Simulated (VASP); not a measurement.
# BaZrO3 (Pm-3m) in VASP: notebook, part 2 of 2

VASP 6.6.1.

**3. Single point, r2SCAN**

This run uses another cell than the first one, of 14.43 Å³/atom.

POSCAR

```
BaZrO3
1.0
    4.1632093537      0.0000000000      0.0000000000
    0.0000000000      4.1632093537      0.0000000000
    0.0000000000      0.0000000000      4.1632093537
Ba Zr O
1 1 3
Direct
    0.0000000000      0.0000000000      0.0000000000
    0.5000000000      0.5000000000      0.5000000000
    0.5000000000      0.5000000000      0.0000000000
    0.5000000000      0.0000000000      0.5000000000
    0.0000000000      0.5000000000      0.5000000000
```

INCAR.step1

```
SYSTEM = BaZrO3
ALGO = Normal ; EDIFF = 1E-5
ENCUT = 1480 ; GGA = PE
GGA_COMPAT = .FALSE. ; ISMEAR = -1
LASPH = .TRUE. ; LCHARG = .FALSE.
LREAL = .FALSE. ; LWAVE = .TRUE.
NBANDS = 28 ; NELM = 120
PREC = Accurate ; SIGMA = 0.05
```

INCAR.step2

```
SYSTEM = BaZrO3
ALGO = Normal ; EDIFF = 1E-6
ENCUT = 1480 ; GGA_COMPAT = .FALSE.
ISIF = 2 ; ISMEAR = -1
ISTART = 1 ; LASPH = .TRUE.
LCHARG = .FALSE. ; LMIXTAU = .TRUE.
LREAL = .FALSE. ; LWAVE = .FALSE.
METAGGA = R2SCAN ; NBANDS = 28
NELM = 120 ; PREC = Accurate
SIGMA = 0.05
```

KPOINTS

```
k-points
0
G
  6 6 6
  0 0 0
```

Potentials or basis: VASP PAW PBE potentials, release 64 (Ba_sv, Zr_sv, O_h).

On the command line:

```sh
cat potpaw_PBE.64/Ba_sv/POTCAR potpaw_PBE.64/Zr_sv/POTCAR potpaw_PBE.64/O_h/POTCAR > POTCAR
cp INCAR.step1 INCAR
mpirun -np 1 vasp_std > vasp.out
cp INCAR.step2 INCAR
mpirun -np 1 vasp_std > vasp.out
```

OUTCAR:

```text
SYSTEM = BaZrO3
   EDIFF = 1E-6
   ENCUT = 1480
   ISIF = 2
   ISMEAR = -1
   ISTART = 1
   LASPH = .TRUE.
   LREAL = .FALSE.
   METAGGA = R2SCAN
   NELM = 120
   PREC = Accurate

 ion  position               nearest neighbor table
   1  0.000  0.000  0.000-   3 2.94   4 2.94   5 2.94   4 2.94   5 2.94   3 2.94   5 2.94   5 2.94
                             3 2.94   4 2.94   4 2.94   3 2.94   2 3.61   2 3.61   2 3.61   2 3.61
   2  0.500  0.500  0.500-   3 2.08   4 2.08   5 2.08   3 2.08   4 2.08   5 2.08   1 3.61   1 3.61
                             1 3.61   1 3.61   1 3.61   1 3.61   1 3.61   1 3.61
   3  0.500  0.500  0.000-   2 2.08   2 2.08   1 2.94   1 2.94   1 2.94   1 2.94
   4  0.500  0.000  0.500-   2 2.08   2 2.08   1 2.94   1 2.94   1 2.94   1 2.94
   5  0.000  0.500  0.500-   2 2.08   2 2.08   1 2.94   1 2.94   1 2.94   1 2.94

  LATTYP: Found a simple cubic cell.
 ALAT       =     4.1632093537

  Lattice vectors:

 A1 = (   4.1632093537,   0.0000000000,   0.0000000000)
 A2 = (   0.0000000000,   4.1632093537,   0.0000000000)
 A3 = (   0.0000000000,   0.0000000000,   4.1632093537)

Analysis of symmetry for initial positions (statically):
=====================================================================
 Subroutine PRICEL returns:
 Original cell was already a primitive cell.

 Routine SETGRP: Setting up the symmetry group for a
 simple cubic supercell.

 Subroutine GETGRP returns: Found 48 space group operations
 (whereof 48 operations were pure point group operations)
 out of a pool of 48 trial point group operations.

The static configuration has the point symmetry O_h .

Analysis of symmetry for dynamics (positions and initial velocities):
=====================================================================
 Subroutine PRICEL returns:
 Original cell was already a primitive cell.

 Routine SETGRP: Setting up the symmetry group for a
 simple cubic supercell.

 Subroutine GETGRP returns: Found 48 space group operations
 (whereof 48 operations were pure point group operations)
 out of a pool of 48 trial point group operations.

The dynamic configuration has the point symmetry O_h .

 Subroutine INISYM returns: Found 48 space group operations
 (whereof 48 operations are pure point group operations),
 and found     1 'primitive' translations

----------------------------------------------------------------------------------------

                                     Primitive cell

  volume of cell :      72.1580

  direct lattice vectors                    reciprocal lattice vectors
     4.163209354  0.000000000  0.000000000     0.240199307  0.000000000  0.000000000
     0.000000000  4.163209354  0.000000000     0.000000000  0.240199307  0.000000000
     0.000000000  0.000000000  4.163209354     0.000000000  0.000000000  0.240199307

  length of vectors
     4.163209354  4.163209354  4.163209354     0.240199307  0.240199307  0.240199307

  position of ions in fractional coordinates (direct lattice)
     0.000000000  0.000000000  0.000000000
     0.500000000  0.500000000  0.500000000
     0.500000000  0.500000000  0.000000000
     0.500000000  0.000000000  0.500000000
     0.000000000  0.500000000  0.500000000

  ion indices of the primitive-cell ions
   primitive index   ion index
                 1           1
[... 29 lines left out ...]
 Found     20 irreducible k-points:

 Following reciprocal coordinates:
            Coordinates               Weight
  0.000000  0.000000  0.000000      1.000000
  0.166667  0.000000  0.000000      6.000000
  0.333333  0.000000  0.000000      6.000000
  0.500000  0.000000  0.000000      3.000000
  0.166667  0.166667  0.000000     12.000000
  0.333333  0.166667  0.000000     24.000000
[... 12 lines left out ...]
  0.500000  0.500000  0.333333      6.000000
  0.500000  0.500000  0.500000      1.000000
   k-points           NKPTS =     20   k-points in BZ     NKDIM =     20   number of bands    NBANDS=     28
   number of dos      NEDOS =    301   number of ions     NIONS =      5
   total plane-waves  NPLWV = 157464
   dimension x,y,z NGX =    54 NGY =   54 NGZ =   54
   dimension x,y,z NGXF=   108 NGYF=  108 NGZF=  108
   ions per type =               1   1   3
   NGX,Y,Z   is equivalent  to a cutoff of  21.56, 21.56, 21.56 a.u.
   NGXF,Y,Z  is equivalent  to a cutoff of  43.13, 43.13, 43.13 a.u.
 SYSTEM =  BaZrO3
   PREC   = accura    normal or accurate (medium, high low for compatibility)
   ISTART =      1    job   : 0-new  1-cont  2-samecut
   ICHARG =      0    charge: 1-file 2-atom 10-const
   ISPIN  =      1    spin polarized calculation?
   LNONCOLLINEAR =      F non collinear calculations
   LSORBIT =      F    spin-orbit coupling
   LASPH  =      T    aspherical Exc in radial PAW
   ENCUT  = 1480.0 eV 108.78 Ry   10.43 a.u.  13.06 13.06 13.06*2*pi/ulx,y,z
   NELM   =    120;   NELMIN=  2; NELMDL=  0     # of ELM steps
   EDIFF  = 0.1E-05   stopping-criterion for ELM
   LREAL  =      F    real-space projection
   EDIFFG = 0.1E-04   stopping-criterion for IOM
   NSW    =      0    number of steps for IOM
   IBRION =     -1    ionic relax: 0-MD 1-quasi-New 2-CG
   NFREE  =      0    steps in history (QN), initial steepest desc. (CG)
   ISIF   =      2    stress and relaxation
   ISYM   =      2    0-nonsym 1-usesym 2-fastsym
   POTIM  = 0.5000    time-step for ionic-motion
   TEBEG  =    0.0;   TEEND  =   0.0 temperature during run
   PSTRESS=    0.0 pullay stress
   NELECT =      40.0000    total number of electrons
   NUPDOWN=      -1.0000    fix difference up-down
   EMIN   =  10.00;   EMAX   =-10.00  energy-range for DOS
   EFERMI =   0.00;   METHOD = LEGACY
   ISMEAR =    -1;   SIGMA  =   0.05  broadening in eV -4-tet -1-fermi 0-gaus
   EFERMI_NEDOS =   21; number of points for ismear=-14 and -15
   IALGO  =     38    algorithm
   IMIX   =      4    mixing-type and parameters
     AMIX     =   0.40;   BMIX     =  1.00
     AMIX_MAG =   1.60;   BMIX_MAG =  1.00
  volume/ion in A,a.u.               =      14.43        97.39
  Fermi-wavevector in a.u.,A,eV,Ry     =   1.344827  2.541355 24.606966  1.808561
  Thomas-Fermi vector in A             =   2.472790
   LORBIT       =      0    0 simple, 1 ext, 2 COOP (PROOUT), +10 PAW based schemes
   METAGGA = R2SCAN    functional components
   LHFCALC =     F    Hartree Fock is set to
   AEXX    =    0.0000 exact exchange contribution
   IVDW    =     0    specifies the selected vdW correction
   LEPSILON=     F    determine dielectric tensor
   LRPA    =     F    only Hartree local field effects (RPA)
 non-spin polarized calculation
  energy-cutoff  :     1480.00
  volume of cell :       72.16
 maximum number of plane-waves:      9388
 NGX is ok and might be reduce to    54
   NGX = 27   NGY = 27   NGZ = 27

 number of electron      39.9999998 magnetization

 Free energy of the ion-electron system (eV)
  ---------------------------------------------------
  ext. energy  EPLUGINS =         0.00000000
  ---------------------------------------------------
  free energy    TOTEN  =       -85.09147070 eV

  energy without entropy =      -85.09147070  energy(sigma->0) =      -85.09147070

 E-fermi :   5.1212     XC(G=0): -11.5045

 val. band max:        3.9411115947   @ k =   0.5000   0.5000   0.5000
 cond. band min:       7.7055503094   @ k =   0.0000   0.0000   0.0000
 fundamental gap:      3.7644387147
 Fermi energy:         5.1211599125

 k-point     1 :       0.0000    0.0000    0.0000
  band No.  band energies     occupation
      1     -44.4281      2.00000
      2     -21.9893      2.00000
      3     -21.9002      2.00000
      4     -21.9002      2.00000
      5     -21.9002      2.00000
      6     -13.4281      2.00000
[... 609 lines left out ...]
     27      13.8293      0.00000
     28      13.8293      0.00000

------------------------ aborting loop because EDIFF is reached ----------------------------------------

  FORCE on cell =-STRESS in cart. coord.  units (eV):
  Direction    XX          YY          ZZ          XY          YZ          ZX
  --------------------------------------------------------------------------------------
  -------------------------------------------------------------------------------------
  Total        2.8204423      2.8204423      2.8204423     -0.0000000     -0.0000000      0.0000000
  in kB       62.6243247     62.6243247     62.6243247     -0.0000000     -0.0000000      0.0000000
  external PRESSURE =      62.6243247 kB  Pullay stress =       0.0000000 kB

 VOLUME and BASIS-vectors are now :
 -----------------------------------------------------------------------------
  energy-cutoff  :     1480.00
  volume of cell :       72.16
      direct lattice vectors                 reciprocal lattice vectors
     4.163209354  0.000000000  0.000000000     0.240199307  0.000000000  0.000000000
     0.000000000  4.163209354  0.000000000     0.000000000  0.240199307  0.000000000
     0.000000000  0.000000000  4.163209354     0.000000000  0.000000000  0.240199307

 POSITION                                       TOTAL-FORCE (eV/Angst)
 -----------------------------------------------------------------------------------
      0.00000      0.00000      0.00000         0.000000      0.000000      0.000000
      2.08160      2.08160      2.08160         0.000000      0.000000      0.000000
      2.08160      2.08160      0.00000         0.000000      0.000000      0.000000
      2.08160      0.00000      2.08160         0.000000      0.000000      0.000000
      0.00000      2.08160      2.08160         0.000000      0.000000      0.000000
 -----------------------------------------------------------------------------------
    total drift:                                0.000000      0.000000      0.000000

  FREE ENERGIE OF THE ION-ELECTRON SYSTEM (eV)
  ---------------------------------------------------
  free  energy   TOTEN  =       -85.0914707022 eV

  energy  without entropy=      -85.0914707022  energy(sigma->0) =      -85.09147070
```

Run time: 7.7 min. Hardware: 1 thread of AMD EPYC 9R45 (Zen 5), shared host; peak memory 0.53 GiB.

Results:

```yaml
Free_energy: -85.0915 eV
Pressure: 6.3 GPa
Band_gap_on_the_k_mesh: 3.76 eV (least direct gap 3.98 eV)
```

Caveat: the cell stands under pressure; the PAW data sets were made with another functional, which shifts forces and pressure a little; spin-orbit coupling is left out, which moves the levels of the heavy elements. r2SCAN opens gaps a little over a GGA but as a rule still falls short of measured ones.

**4. Single point, PBEsol**

This run uses another cell than the first one, of 14.62 Å³/atom.

INCAR

```
PREC = Accurate
ENCUT = 1340
EDIFF = 1E-6
ISMEAR = -1
SIGMA = 0.05
LREAL = False
LASPH = True
NELM = 120
ALGO = Normal
ISIF = 2
LWAVE = False
LCHARG = True
GGA = PS
LELF = True
LVHAR = True
NBANDS = 28
GGA_COMPAT = False
```

KPOINTS

```
Automatic mesh
0
Gamma
  6 6 6
```

POSCAR: that of step 3 with these lines changed.

```diff
@@ -2,5 +2,5 @@
 1.0
-    4.1632093537      0.0000000000      0.0000000000
-    0.0000000000      4.1632093537      0.0000000000
-    0.0000000000      0.0000000000      4.1632093537
+    4.1810436780      0.0000000000      0.0000000000
+    0.0000000000      4.1810436780      0.0000000000
+    0.0000000000      0.0000000000      4.1810436780
 Ba Zr O
```

On the command line:

```sh
cat potpaw_PBE.64/Ba_sv/POTCAR potpaw_PBE.64/Zr_sv/POTCAR potpaw_PBE.64/O_h/POTCAR > POTCAR
mpirun -np 1 vasp_std > vasp.out
```

Run time: 1.7 min. Hardware: 1 thread of Intel Xeon Platinum 8488C (Sapphire Rapids), shared host; peak memory 0.45 GiB.

The run converged. Its results:

```
Free energy            : -43.6419 eV
Pressure               : 1.0 GPa
Band gap on the k mesh : 3.13 eV (least direct gap 3.34 eV)
```

Levels at points of the mesh, in eV from the valence-band top:
```csv
k point,band 18,band 19,band 20,band 21,band 22,band 23
"(0.00, 0.00, 0.00)",-0.21,-0.21,-0.21,3.13,3.13,3.13
"(0.50, 0.00, 0.00)",-1.74,-0.44,-0.44,3.59,5.74,5.74
"(0.50, 0.50, 0.00)",-0.94,-0.77,-0.08,5.70,5.70,6.47
"(0.50, 0.50, 0.50)",0.00,0.00,0.00,5.93,5.93,5.93
```

Caveat: the PAW data sets were made with another functional, which shifts forces and pressure a little; spin-orbit coupling is left out, which moves the levels of the heavy elements.

**5. Single point, PBE**

INCAR

```
PREC     = Accurate       # precision mode
ENCUT    = 1340           # plane-wave cutoff, eV
EDIFF    = 1E-6           # SCF threshold, eV
ISMEAR   = -1             # smearing method
SIGMA    = 0.05           # smearing width, eV
LREAL    = F              # projectors in reciprocal space
LASPH    = T              # aspherical terms in the spheres
NELM     = 120            # most SCF steps
ALGO     = Normal         # electronic algorithm
ISIF     = 2              # what is computed and relaxed
LWAVE    = F              # write WAVECAR
LCHARG   = F              # write CHGCAR
GGA      = PE             # functional
NBANDS   = 28             # bands
GGA_COMPAT= F
```

KPOINTS

```
regular mesh
0
Gamma
  5 5 5
```

POSCAR: that of step 4 with these lines changed.

```diff
@@ -2,5 +2,5 @@
 1.0
-    4.1810436780      0.0000000000      0.0000000000
-    0.0000000000      4.1810436780      0.0000000000
-    0.0000000000      0.0000000000      4.1810436780
+    4.1913400000      0.0000000000      0.0000000000
+    0.0000000000      4.1913400000      0.0000000000
+    0.0000000000      0.0000000000      4.1913400000
 Ba Zr O
```

On the command line:

```sh
cat potpaw_PBE.64/Ba_sv/POTCAR potpaw_PBE.64/Zr_sv/POTCAR potpaw_PBE.64/O_h/POTCAR > POTCAR
mpirun -np 1 vasp_std > vasp.out
```

It took 61 s on 1 thread of Intel Xeon Platinum 8488C (Sapphire Rapids), shared host; peak memory 0.39 GiB.

The run converged. Its results:

```yaml
Free_energy: -41.7101 eV
Pressure: 5.0 GPa
Band_gap_on_the_k_mesh: 3.30 eV (least direct gap 3.41 eV)
```

Levels at points of the mesh, in eV from the valence-band top:
| k point | band 16 | band 17 | band 18 | band 19 | band 20 | band 21 | band 22 | band 23 | band 24 | band 25 |
| --- | --- | --- | --- | --- | --- | --- | --- | --- | --- | --- |
| (0.00, 0.00, 0.00) | -0.88 | -0.88 | -0.12 | -0.12 | -0.12 | 3.30 | 3.30 | 3.30 | 4.76 | 4.76 |

Caveat: the cell stands under pressure; spin-orbit coupling is left out, which moves the levels of the heavy elements; an odd mesh through Γ misses points on the zone boundary, where band edges can lie.

**6. The runs side by side**

| level | potentials or basis | cell | k mesh | cutoff (eV) | smearing | grid for exact exchange (PRECFOCK) | share of exact exchange | screening parameter | gap on the mesh (eV) | pressure (GPa) |
| --- | --- | --- | --- | --- | --- | --- | --- | --- | --- | --- |
| HSE06 | VASP PAW PBE potentials, release 64 (Ba_sv, Zr_sv, O) | a = 4.191 Å, 5 atoms | 4 × 4 × 4 | 520 | gaussian 0.01 eV | Fast | 0.25 | 0.2079 1/Å | 4.67 | 1.2 |
| r2SCAN | VASP PAW PBE potentials, release 64 (Ba_sv, Zr_sv, O_h) | a = 4.163 Å, 5 atoms | 6 × 6 × 6 | 1480 | fermi-dirac 0.05 eV | - | - | - | 3.76 | 6.3 |
| PBEsol | VASP PAW PBE potentials, release 64 (Ba_sv, Zr_sv, O_h) | a = 4.181 Å, 5 atoms | 6 × 6 × 6 | 1340 | fermi-dirac 0.05 eV | - | - | - | 3.13 | 1.0 |
| PBE | VASP PAW PBE potentials, release 64 (Ba_sv, Zr_sv, O_h) | a = 4.191 Å, 5 atoms | 5 × 5 × 5 | 1340 | fermi-dirac 0.05 eV | - | - | - | 3.30 | 5.0 |

Alike in all rows: task single point; no spin polarisation.

Caveats: spin-orbit coupling is left out, which moves the levels of the heavy elements; the PAW data sets were made with another functional, which shifts forces and pressure a little (at least some runs); the cell stands under pressure (at least some runs); an odd mesh through Γ misses points on the zone boundary, where band edges can lie (at least some runs).

Absolute energies hang on the potentials; compare differences alone.
